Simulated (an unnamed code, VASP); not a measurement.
One calculation of AlTl2AuC6N6, two programs

INCAR

```
SYSTEM = AlTl2AuC6N6
  PREC = Accurate
  ENCUT = 700
  EDIFF = 1E-6
  ISMEAR = 0
  SIGMA = 0.1
  LREAL = Auto
  LASPH = .TRUE.
  NELM = 120
  ALGO = Normal
  ISIF = 2
  LWAVE = .FALSE.
  LCHARG = .FALSE.
  GGA = PE
  NBANDS = 65
  GGA_COMPAT = .FALSE.
```

File KPOINTS:

```
regular mesh
0
G
  2 2 2
  0 0 0
```

POSCAR

```
AlTl2AuC6N6
1.0
    0.0000000000      5.6035020421      5.6035020421
    5.6035020421      0.0000000000      5.6035020421
    5.6035020421      5.6035020421      0.0000000000
Al Tl C Au N
1 2 6 1 6
Direct
    0.5000000000      0.5000000000      0.5000000000
    0.2500000000      0.2500000000      0.2500000000
    0.7500000000      0.7500000000      0.7500000000
    0.7802730181      0.2197269819      0.2197269819
    0.2197269819      0.7802730181      0.2197269819
    0.2197269819      0.2197269819      0.7802730181
    0.2197269819      0.7802730181      0.7802730181
    0.7802730181      0.2197269819      0.7802730181
    0.7802730181      0.7802730181      0.2197269819
    0.0000000000      1.0000000000      0.0000000000
    0.6756044688      0.3243955312      0.3243955312
    0.3243955312      0.6756044688      0.3243955312
    0.3243955312      0.3243955312      0.6756044688
    0.3243955312      0.6756044688      0.6756044688
    0.6756044688      0.3243955312      0.6756044688
    0.6756044688      0.6756044688      0.3243955312
```

Input for the unnamed code:

```yaml
crystal:
  lattice:
    - [0.0, 5.6035020421, 5.6035020421]
    - [5.6035020421, 0.0, 5.6035020421]
    - [5.6035020421, 5.6035020421, 0.0]
  atoms:
    - { symbol: Al, position: [0.5, 0.5, 0.5] }
    - { symbol: Tl, position: [0.25, 0.25, 0.25] }
    - { symbol: Tl, position: [0.75, 0.75, 0.75] }
    - { symbol: C, position: [0.7802730181, 0.2197269819, 0.2197269819] }
    - { symbol: C, position: [0.2197269819, 0.7802730181, 0.2197269819] }
    - { symbol: C, position: [0.2197269819, 0.2197269819, 0.7802730181] }
    - { symbol: C, position: [0.2197269819, 0.7802730181, 0.7802730181] }
    - { symbol: C, position: [0.7802730181, 0.2197269819, 0.7802730181] }
    - { symbol: C, position: [0.7802730181, 0.7802730181, 0.2197269819] }
    - { symbol: Au, position: [0.0, 1.0, 0.0] }
    - { symbol: "N", position: [0.6756044688, 0.3243955312, 0.3243955312] }
    - { symbol: "N", position: [0.3243955312, 0.6756044688, 0.3243955312] }
    - { symbol: "N", position: [0.3243955312, 0.3243955312, 0.6756044688] }
    - { symbol: "N", position: [0.3243955312, 0.6756044688, 0.6756044688] }
    - { symbol: "N", position: [0.6756044688, 0.3243955312, 0.6756044688] }
    - { symbol: "N", position: [0.6756044688, 0.6756044688, 0.3243955312] }
basis:
  ecutwfc: 420
kpoints:
  mp_grid: { grid: [2, 2, 2] }
hamiltonian:
  xc: pbe
scf:
  occupations: { method: gaussian, width: 0.1 }
  lower_state_search: "off"
output:
  forces: true
  stress: true
  eigenvalues: true
```

Alike in both runs: task single point; functional PBE; k mesh 2 × 2 × 2; occupations gaussian, width 0.1 eV; no spin polarisation.

```csv
,VASP,unnamed code
version,VASP 6.6.1,unnamed code
potentials or method,"VASP PAW PBE potentials, release 64 (Al, Tl_d, C, Au_sv_GW, N)","scalar-relativistic, plane waves, PAW"
plane-wave cutoff (eV),700,420
valence electrons in the cell,102,102
```

|  | VASP | unnamed code | unnamed code less VASP |
| --- | --- | --- | --- |
| gap on the k mesh at the Fermi level (eV) | 0.72 | 0.71 | -0.007 |
| least direct gap on the mesh (eV) | 0.72 | 0.71 | -0.007 |
| pressure (GPa) | 0.2 | 0.0 | -0.21 |
| rms of the force components (eV/Å) | 0.184 | 0.001 | -0.1829 |

Atom by atom the forces differ by 0.184 eV/Å (rms over components). One of these differences is far larger than is usual between the two programs; its cause wasn't traced.

The k mesh is coarse, so the values compare programs but aren't converged. Spin-orbit coupling is off throughout. Noted on VASP's run: the standard files for N, O and F lose accuracy on very short bonds.

Cost of the runs:

- unnamed code: 1.6 s of wall time on 1 thread of an AMD EPYC 9R45 (Zen 5), started by `dft run input.yaml --threads 1 --pin off --max-ram 2560MiB --backend cpu --events-out ev --progress --plain --runs-dir out`.

Each time is that of a single run on a host shared with other jobs, which can slow it. A run may also have computed things that aren't shown. The unnamed code was a development build.
